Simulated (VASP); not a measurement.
# Ca3Mg5O8 (P1) in VASP: single point with PBEsol

Aim: the single point of Ca3Mg5O8 with PBEsol.

Program: VASP 6.6.1. These are calculated values, not measurements. Logs are shortened: lines on timing, memory, paths and dates and some standing lists are left out, and cuts for length are marked.

### 1 The cell of the first run

The typed cell holds 64 atoms: a = 8.924 Å, b = 8.924 Å, c = 8.924 Å, α = 90.00°, β = 90.00°, γ = 90.00°.

### 2 Single point, PBEsol

Input file INCAR:

```
PREC = Accurate
ENCUT = 600
EDIFF = 1E-6
ISMEAR = -1
SIGMA = 0.05
LREAL = Auto
LASPH = True
NELM = 120
ALGO = Normal
ISIF = 2
LWAVE = False
LCHARG = False
GGA = PS
ISYM = 0
NBANDS = 214
GGA_COMPAT = False
```

Input file KPOINTS:

```
Automatic mesh
0
Gamma
  1 1 1
  0.25 0.25 0.25
```

Input file POSCAR:

```
Ca3Mg5O8
1.0
    8.9243209239      0.0000000000      0.0000000000
    0.0000000000      8.9243209239      0.0000000000
    0.0000000000      0.0000000000      8.9243209239
O Ca Mg
32 12 20
Direct
    0.2497500000      0.0005110000      0.9998080000
    0.2497490000      0.0004830000      0.4998070000
    0.2497470000      0.5004330000      0.9998100000
    0.2497510000      0.5004620000      0.4998110000
    0.7497500000      0.0004510000      0.9997960000
    0.7497530000      0.0004720000      0.4997960000
    0.7497480000      0.5006420000      0.9998090000
    0.7497590000      0.5004680000      0.4998090000
    0.0037420000      0.2501640000      0.9996950000
    0.0132000000      0.2493010000      0.4998300000
    0.0038100000      0.7507780000      0.9998580000
    0.0132000000      0.7516050000      0.4997370000
    0.4957700000      0.2501580000      0.9997950000
    0.4863010000      0.2493460000      0.4998430000
    0.4956620000      0.7507730000      0.9998630000
    0.4862900000      0.7516530000      0.4998100000
    0.9878910000      0.0004590000      0.2647050000
    0.9878590000      0.0004350000      0.7348700000
    0.9986780000      0.5003530000      0.2657850000
    0.9986390000      0.5006050000      0.7338040000
    0.5116380000      0.0005030000      0.2647420000
    0.5116100000      0.0005160000      0.7349030000
    0.5008570000      0.5004010000      0.2658120000
    0.5008160000      0.5005430000      0.7338280000
    0.2497400000      0.2491480000      0.2461770000
    0.2497540000      0.2491830000      0.7534160000
    0.2497410000      0.7517500000      0.2462080000
    0.2497450000      0.7517870000      0.7534170000
    0.7497800000      0.2380370000      0.2368200000
    0.7497250000      0.2380590000      0.7627640000
    0.7497730000      0.7628990000      0.2368650000
    0.7497130000      0.7629170000      0.7627680000
    0.9969920000      0.0004510000      0.9997910000
    0.9997240000      0.5004510000      0.9998140000
    0.5025090000      0.0004560000      0.9998240000
    0.4997760000      0.5004780000      0.9998060000
    0.7497580000      0.2476770000      0.4997960000
    0.7497330000      0.7532590000      0.4998210000
    0.2497570000      0.0004680000      0.2528510000
    0.2497460000      0.0004630000      0.7467650000
    0.2497450000      0.5004570000      0.2523220000
    0.2497500000      0.5004720000      0.7472960000
    0.7497650000      0.5004460000      0.2497650000
    0.7497340000      0.5004810000      0.7498530000
    0.0000660000      0.0004720000      0.4997890000
    0.0068520000      0.5004860000      0.4997960000
    0.4994260000      0.0004650000      0.4998270000
    0.4926390000      0.5004300000      0.4998150000
    0.2497420000      0.2499460000      0.9997940000
    0.2497450000      0.2498000000      0.4998350000
    0.2497540000      0.7509750000      0.9998200000
    0.2497530000      0.7511310000      0.4997930000
    0.7497480000      0.2428000000      0.9997930000
    0.7497570000      0.7580020000      0.9998210000
    0.7497750000      0.0004560000      0.2512760000
    0.7497250000      0.0004540000      0.7483540000
    0.0010520000      0.2468570000      0.2537020000
    0.0010340000      0.2467790000      0.7459610000
    0.0010490000      0.7541350000      0.2536760000
    0.0010600000      0.7540480000      0.7459260000
    0.4984490000      0.2468590000      0.2536670000
    0.4984590000      0.2468010000      0.7459430000
    0.4984550000      0.7541210000      0.2536780000
    0.4984490000      0.7540800000      0.7459230000
```

Potentials or basis: VASP PAW PBE potentials, release 64 (O, Ca_sv, Mg).

Command:

```
$ cat potpaw_PBE.64/O/POTCAR potpaw_PBE.64/Ca_sv/POTCAR potpaw_PBE.64/Mg/POTCAR > POTCAR
$ mpirun -np 1 vasp_std > vasp.out
```

OUTCAR:

```text
PREC = Accurate
   ENCUT = 600
   EDIFF = 1E-6
   ISMEAR = -1
   LREAL = Auto
   LASPH = True
   NELM = 120
   ISIF = 2
   GGA = PS
   ISYM = 0

 ion  position               nearest neighbor table
   1  0.250  0.001  1.000-  49 2.23  51 2.23  33 2.26  35 2.26  39 2.26  40 2.26
   2  0.250  0.000  0.500-  39 2.20  40 2.20  50 2.22  52 2.23  47 2.23  45 2.23
   3  0.250  0.500  1.000-  34 2.23  36 2.23  49 2.24  51 2.24  41 2.25  42 2.25
   4  0.250  0.500  0.500-  48 2.17  46 2.17  42 2.21  41 2.21  50 2.24  52 2.24
   5  0.750  0.000  1.000-  53 2.16  54 2.16  35 2.21  33 2.21  56 2.24  55 2.24
   6  0.750  0.000  0.500-  37 2.21  38 2.21  55 2.22  56 2.22  45 2.23  47 2.23
[... 76 lines left out ...]
  58  0.001  0.247  0.746-  10 2.20  18 2.20  26 2.22  30 2.25   9 2.26  20 2.27  45 3.11  50 3.12
                            40 3.12  37 3.14  56 3.14  46 3.16  33 3.16  42 3.17  49 3.17  44 3.19
  59  0.001  0.754  0.254-  12 2.20  17 2.20  27 2.22  31 2.25  11 2.27  19 2.27  45 3.11  52 3.12
                            39 3.12  38 3.14  55 3.14  46 3.15  33 3.16  41 3.17  51 3.17  43 3.19
  60  0.001  0.754  0.746-  12 2.20  18 2.20  28 2.22  32 2.25  20 2.26  11 2.27  45 3.11  52 3.12
                            40 3.12  38 3.14  56 3.14  46 3.15  33 3.16  42 3.17  51 3.17  44 3.19
  61  0.498  0.247  0.254-  14 2.20  21 2.20  25 2.22  29 2.25  23 2.27  13 2.27  47 3.11  50 3.12
                            39 3.12  37 3.14  55 3.14  48 3.15  35 3.16  41 3.17  49 3.17  43 3.19
  62  0.498  0.247  0.746-  14 2.20  22 2.20  26 2.22  30 2.25  13 2.27  24 2.27  47 3.11  50 3.12
                            40 3.12  37 3.14  56 3.14  48 3.15  35 3.16  42 3.17  49 3.17  44 3.19
  63  0.498  0.754  0.254-  16 2.20  21 2.20  27 2.22  31 2.25  15 2.27  23 2.27  47 3.11  52 3.12
                            39 3.12  38 3.14  55 3.14  48 3.15  35 3.16  41 3.17  51 3.17  43 3.19
  64  0.498  0.754  0.746-  16 2.20  22 2.20  28 2.22  32 2.25  24 2.27  15 2.27  47 3.11  52 3.12
                            40 3.12  38 3.14  56 3.14  48 3.15  35 3.16  42 3.17  51 3.17  44 3.19

IMPORTANT INFORMATION: All symmetrisations will be switched off!
NOSYMM: (Re-)initialisation of all symmetry stuff for point group C_1.

----------------------------------------------------------------------------------------

                                     Primitive cell

  volume of cell :     710.7642

  direct lattice vectors                    reciprocal lattice vectors
     8.924320924  0.000000000  0.000000000     0.112053344  0.000000000  0.000000000
     0.000000000  8.924320924  0.000000000     0.000000000  0.112053344  0.000000000
     0.000000000  0.000000000  8.924320924     0.000000000  0.000000000  0.112053344

  length of vectors
     8.924320924  8.924320924  8.924320924     0.112053344  0.112053344  0.112053344

  position of ions in fractional coordinates (direct lattice)
     0.249750000  0.000511000  0.999808000
     0.249749000  0.000483000  0.499807000
     0.249747000  0.500433000  0.999810000
     0.249751000  0.500462000  0.499811000
     0.749750000  0.000451000  0.999796000
     0.749753000  0.000472000  0.499796000
[... 56 lines left out ...]
     0.498455000  0.754121000  0.253678000
     0.498449000  0.754080000  0.745923000

  ion indices of the primitive-cell ions
   primitive index   ion index
                 1           1
                 2           2
                 3           3
                 4           4
                 5           5
                 6           6
[... 56 lines left out ...]
                63          63
                64          64

----------------------------------------------------------------------------------------

 KPOINTS: Automatic mesh

Automatic generation of k-mesh.
 Grid dimensions read from file:
 generate k-points for:    1    1    1

 Generating k-lattice:

  Cartesian coordinates                     Fractional coordinates (reciprocal lattice)
     0.112053344  0.000000000  0.000000000     1.000000000  0.000000000  0.000000000
     0.000000000  0.112053344  0.000000000     0.000000000  1.000000000  0.000000000
     0.000000000  0.000000000  0.112053344     0.000000000  0.000000000  1.000000000

  Length of vectors
     0.112053344  0.112053344  0.112053344

  Shift w.r.t. Gamma in fractional coordinates (k-lattice)
     0.250000000  0.250000000  0.250000000

 Subroutine IBZKPT returns following result:
 ===========================================

 Found      4 irreducible k-points:

 Following reciprocal coordinates:
            Coordinates               Weight
  0.250000  0.250000  0.250000      2.000000
 -0.250000  0.250000  0.250000      2.000000
 -0.250000 -0.250000  0.250000      2.000000
  0.250000 -0.250000  0.250000      2.000000
   k-points           NKPTS =      4   k-points in BZ     NKDIM =      4   number of bands    NBANDS=    214
   number of dos      NEDOS =    301   number of ions     NIONS =     64
   total plane-waves  NPLWV = 373248
   dimension x,y,z NGX =    72 NGY =   72 NGZ =   72
   dimension x,y,z NGXF=   144 NGYF=  144 NGZF=  144
   ions per type =              32  12  20
   NGX,Y,Z   is equivalent  to a cutoff of  13.41, 13.41, 13.41 a.u.
   NGXF,Y,Z  is equivalent  to a cutoff of  26.82, 26.82, 26.82 a.u.
 SYSTEM =  unknown system
   PREC   = accura    normal or accurate (medium, high low for compatibility)
   ISTART =      0    job   : 0-new  1-cont  2-samecut
   ICHARG =      2    charge: 1-file 2-atom 10-const
   ISPIN  =      1    spin polarized calculation?
   LNONCOLLINEAR =      F non collinear calculations
   LSORBIT =      F    spin-orbit coupling
   LASPH  =      T    aspherical Exc in radial PAW
   ENCUT  =  600.0 eV  44.10 Ry    6.64 a.u.  17.82 17.82 17.82*2*pi/ulx,y,z
   NELM   =    120;   NELMIN=  2; NELMDL= -5     # of ELM steps
   EDIFF  = 0.1E-05   stopping-criterion for ELM
   LREAL  =      T    real-space projection
   EDIFFG = 0.1E-04   stopping-criterion for IOM
   NSW    =      0    number of steps for IOM
   IBRION =     -1    ionic relax: 0-MD 1-quasi-New 2-CG
   NFREE  =      0    steps in history (QN), initial steepest desc. (CG)
   ISIF   =      2    stress and relaxation
   ISYM   =      0    0-nonsym 1-usesym 2-fastsym
   POTIM  = 0.5000    time-step for ionic-motion
   TEBEG  =    0.0;   TEEND  =   0.0 temperature during run
   PSTRESS=    0.0 pullay stress
   NELECT =     352.0000    total number of electrons
   NUPDOWN=      -1.0000    fix difference up-down
   EMIN   =  10.00;   EMAX   =-10.00  energy-range for DOS
   EFERMI =   0.00;   METHOD = LEGACY
   ISMEAR =    -1;   SIGMA  =   0.05  broadening in eV -4-tet -1-fermi 0-gaus
   EFERMI_NEDOS =   21; number of points for ismear=-14 and -15
   IALGO  =     38    algorithm
   IMIX   =      4    mixing-type and parameters
     AMIX     =   0.40;   BMIX     =  1.00
     AMIX_MAG =   1.60;   BMIX_MAG =  1.00
  volume/ion in A,a.u.               =      11.11        74.94
  Fermi-wavevector in a.u.,A,eV,Ry     =   1.295231  2.447632 22.825449  1.677623
  Thomas-Fermi vector in A             =   2.426764
   LORBIT       =      0    0 simple, 1 ext, 2 COOP (PROOUT), +10 PAW based schemes
   GGA     = PS    functional components
   LHFCALC =     F    Hartree Fock is set to
   AEXX    =    0.0000 exact exchange contribution
   IVDW    =     0    specifies the selected vdW correction
   LEPSILON=     F    determine dielectric tensor
   LRPA    =     F    only Hartree local field effects (RPA)
 non-spin polarized calculation
  energy-cutoff  :      600.00
  volume of cell :      710.76
 maximum number of plane-waves:     23748
   NGX = 35   NGY = 35   NGZ = 35

 number of electron     351.9999907 magnetization

 Free energy of the ion-electron system (eV)
  ---------------------------------------------------
  ext. energy  EPLUGINS =         0.00000000
  ---------------------------------------------------
  free energy    TOTEN  =      -403.52321361 eV

  energy without entropy =     -403.52321361  energy(sigma->0) =     -403.52321361

 E-fermi :   3.8412     XC(G=0): -11.0296

 val. band max:        2.4968149719   @ k =  -0.2500   0.2500   0.2500
 cond. band min:       7.2940676628   @ k =  -0.2500   0.2500   0.2500
 fundamental gap:      4.7972526909
 Fermi energy:         3.8412384038

 k-point     1 :       0.2500    0.2500    0.2500
  band No.  band energies     occupation
      1     -34.2000      2.00000
      2     -34.1946      2.00000
      3     -33.8674      2.00000
      4     -33.8503      2.00000
      5     -33.8285      2.00000
      6     -33.8134      2.00000
[... 180 lines left out ...]
    187       9.2007      0.00000
    188       9.2635      0.00000

 k-point     2 :      -0.2500    0.2500    0.2500
  band No.  band energies     occupation
      1     -34.2000      2.00000
      2     -34.1946      2.00000
      3     -33.8674      2.00000
      4     -33.8503      2.00000
      5     -33.8285      2.00000
      6     -33.8134      2.00000
[... 180 lines left out ...]
    187       9.2005      0.00000
    188       9.2634      0.00000

 k-point     3 :      -0.2500   -0.2500    0.2500
  band No.  band energies     occupation
      1     -34.2000      2.00000
      2     -34.1946      2.00000
      3     -33.8674      2.00000
      4     -33.8503      2.00000
      5     -33.8285      2.00000
      6     -33.8134      2.00000
[... 180 lines left out ...]
    187       9.2004      0.00000
    188       9.2633      0.00000

 k-point     4 :       0.2500   -0.2500    0.2500
  band No.  band energies     occupation
      1     -34.2000      2.00000
      2     -34.1946      2.00000
      3     -33.8674      2.00000
      4     -33.8503      2.00000
      5     -33.8285      2.00000
      6     -33.8134      2.00000
[... 180 lines left out ...]
    187       9.2007      0.00000
    188       9.2634      0.00000
 [bands above 188 left out]

------------------------ aborting loop because EDIFF is reached ----------------------------------------

  FORCE on cell =-STRESS in cart. coord.  units (eV):
  Direction    XX          YY          ZZ          XY          YZ          ZX
  --------------------------------------------------------------------------------------
  -------------------------------------------------------------------------------------
  Total        0.3785787      3.8067883     -3.6603674     -0.0003364     -0.0069335     -0.0033485
  in kB        0.8533776      8.5811159     -8.2510596     -0.0007583     -0.0156293     -0.0075481
  external PRESSURE =       0.3944780 kB  Pullay stress =       0.0000000 kB

 VOLUME and BASIS-vectors are now :
 -----------------------------------------------------------------------------
  energy-cutoff  :      600.00
  volume of cell :      710.76
      direct lattice vectors                 reciprocal lattice vectors
     8.924320924  0.000000000  0.000000000     0.112053344  0.000000000  0.000000000
     0.000000000  8.924320924  0.000000000     0.000000000  0.112053344  0.000000000
     0.000000000  0.000000000  8.924320924     0.000000000  0.000000000  0.112053344

 POSITION                                       TOTAL-FORCE (eV/Angst)
 -----------------------------------------------------------------------------------
      2.22885      0.00456      8.92261        -0.001194      0.002576     -0.001085
      2.22884      0.00431      4.46044        -0.001487      0.002821     -0.001032
      2.22882      4.46602      8.92263        -0.001500      0.003418     -0.001683
      2.22886      4.46628      4.46047        -0.001983      0.002941     -0.001939
      6.69101      0.00402      8.92250        -0.001841      0.002818     -0.001241
      6.69104      0.00421      4.46034        -0.001773      0.002743     -0.001183
[... 56 lines left out ...]
      4.44837      6.73002      2.26390        -0.000194      0.001202      0.002588
      4.44832      6.72965      6.65686        -0.000948      0.002625     -0.001414
 -----------------------------------------------------------------------------------
    total drift:                               -0.016376      0.016388     -0.012690

  FREE ENERGIE OF THE ION-ELECTRON SYSTEM (eV)
  ---------------------------------------------------
  free  energy   TOTEN  =      -403.5232136145 eV

  energy  without entropy=     -403.5232136144  energy(sigma->0) =     -403.52321361
```

Wall time 41 min (1 thread of Oxide Virtual Turin-like, shared host); peak memory 1 GiB.

What came out:

```
Free energy            : -403.5232 eV
Pressure               : 0.0 GPa
Largest force          : 0.059 eV/Å
Band gap on the k mesh : 4.80 eV
```

Forces in eV/Å, atoms in the order of the input:
```
O   -0.001  0.003 -0.001
O   -0.001  0.003 -0.001
O   -0.002  0.003 -0.002
O   -0.002  0.003 -0.002
O   -0.002  0.003 -0.001
O   -0.002  0.003 -0.001
O   -0.001  0.001 -0.001
O   -0.002  0.003 -0.001
O    0.005  0.001  0.001
O    0.037  0.000  0.000
O    0.007 -0.003 -0.001
O    0.038 -0.001  0.002
O   -0.009  0.003  0.000
O   -0.036 -0.003 -0.002
O   -0.006  0.000  0.000
O   -0.037 -0.004 -0.001
O   -0.041  0.002  0.038
O   -0.040  0.000 -0.035
O    0.002  0.000  0.041
O    0.004 -0.002 -0.040
O    0.041 -0.001  0.037
O    0.041 -0.003 -0.038
O   -0.003  0.001  0.038
O    0.000  0.000 -0.039
O    0.000  0.005 -0.009
O   -0.002  0.002  0.007
O    0.001 -0.002 -0.008
O    0.000 -0.006  0.009
O    0.001 -0.039 -0.041
O    0.002 -0.039  0.044
O   -0.002  0.035 -0.043
O   -0.001  0.036  0.042
Ca   0.005  0.000  0.001
Ca   0.000  0.002 -0.001
Ca  -0.004  0.000  0.000
Ca   0.000 -0.002  0.001
Ca  -0.001  0.005  0.001
Ca   0.002 -0.007 -0.001
Ca   0.000 -0.001 -0.005
Ca   0.000  0.001  0.007
Ca   0.002 -0.001 -0.007
Ca  -0.002  0.000  0.007
Ca  -0.001  0.002 -0.004
Ca   0.000 -0.001  0.003
Mg   0.001 -0.002  0.002
Mg   0.007  0.000  0.001
Mg   0.000  0.000 -0.001
Mg  -0.007  0.001  0.000
Mg   0.001 -0.001  0.000
Mg   0.001  0.001  0.000
Mg   0.000  0.000  0.001
Mg   0.000 -0.002  0.000
Mg   0.000 -0.006  0.001
Mg   0.000  0.007  0.000
Mg  -0.001  0.000 -0.001
Mg   0.002 -0.001  0.002
Mg   0.002 -0.003  0.002
Mg   0.001 -0.001 -0.003
Mg   0.001  0.001  0.002
Mg   0.001  0.003 -0.002
Mg   0.000 -0.003  0.003
Mg  -0.001 -0.002 -0.001
Mg   0.000  0.001  0.003
Mg  -0.001  0.003 -0.001
```

Levels at points of the mesh, in eV from the valence-band top:
```
           k point  band 174  band 175  band 176  band 177  band 178  band 179
(0.25, 0.25, 0.25)     -0.16     -0.02      0.00      4.80      5.62      5.76
```

Caveat: the PAW data sets were made with another functional, which shifts forces and pressure a little; a shifted mesh leaves out Γ, where band edges can lie. A k mesh can miss the band edges.
